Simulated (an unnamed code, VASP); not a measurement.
# ZnO in VASP and in the unnamed code

The input INCAR:

```
SYSTEM = ZnO
ALGO = Normal
EDIFF = 1E-6
ENCUT = 1340
GGA = PE
GGA_COMPAT = .FALSE.
ISIF = 2
ISMEAR = 0
LASPH = .TRUE.
LCHARG = .TRUE.
LELF = .TRUE.
LREAL = .FALSE.
LVHAR = .TRUE.
LWAVE = .FALSE.
NBANDS = 26
NELM = 120
PREC = Accurate
SIGMA = 0.017
```

File KPOINTS:

```
k-points
0
G
  9 9 5
  0 0 0
```

The input POSCAR:

```
ZnO
1.0
    3.2493080000      0.0000000000      0.0000000000
   -1.6246540000      2.8139832727      0.0000000000
    0.0000000000      0.0000000000      5.2057090000
Zn O
2 2
Direct
    0.6666666667      0.3333333333      0.0000000000
    0.3333333333      0.6666666667      0.5000000000
    0.3333333333      0.6666666667      0.8790100000
    0.6666666667      0.3333333333      0.3790100000
```

input.yaml

```yaml
crystal:
  lattice:
    - [3.249308, 0.0, 0.0]
    - [-1.624654, 2.8139832727, 0.0]
    - [0.0, 0.0, 5.205709]
  atoms:
    - { symbol: Zn, position: [0.6666666667, 0.3333333333, 0.0] }
    - { symbol: Zn, position: [0.3333333333, 0.6666666667, 0.5] }
    - { symbol: O, position: [0.3333333333, 0.6666666667, 0.87901] }
    - { symbol: O, position: [0.6666666667, 0.3333333333, 0.37901] }
hamiltonian:
  xc: pbe
  pseudopotentials: { kind: paw }
kpoints:
  mp_grid: { grid: [9, 9, 5] }
scf:
  occupations: { method: gaussian, width: 0.017 }
output:
  forces: true
  stress: true
  eigenvalues: true
  write_density: true
  write_potential: true
  elf: true
  volumetric_format: npy
```

Alike in both runs: task single point; functional PBE; k mesh 9 × 9 × 5; occupations gaussian, width 0.017 eV; no spin polarisation.

```csv
,VASP,unnamed code
version,VASP 6.6.1,unnamed code
potentials or method,"VASP PAW PBE potentials, release 64 (Zn, O_h)",unnamed-code PAW
plane-wave cutoff (eV),1340,420
valence electrons in the cell,36,36
```

VASP gave:

| Item | Value |
| --- | --- |
| gap on the k mesh at the Fermi level (eV) | 0.79 |
| least direct gap on the mesh (eV) | 0.79 |
| pressure (GPa) | 5.8 |
| traceless stress, the component that is largest in VASP (GPa) | 1.16 |
| rms of the force components (eV/Å) | 0.042 |

Task: What did the unnamed code give for the same quantities?

Result: gap on the k mesh at the Fermi level (eV): 0.80; least direct gap on the mesh (eV): 0.80; pressure (GPa): 4.9; traceless stress, the component that is largest in VASP (GPa): 1.14; rms of the force components (eV/Å): 0.040.

Atom by atom the forces differ by 0.002 eV/Å (rms over components).

Noted on the unnamed code's run: odd divisions of the mesh miss points on the zone boundary, where band edges often lie, so the gap on the mesh can be too wide.

How long it took:

- unnamed code: 6 s of wall time on 2 threads of an Intel Xeon at 2.5 GHz (Skylake/Cascade Lake), started by `dft run input.yaml --threads 2 --pin off --max-ram 5632MiB --backend cpu --events-out ev --progress --plain --runs-dir out`.

Each time is that of a single run on a host shared with other jobs, which can slow it. A time includes anything else that the run computed. The unnamed code was a development build.
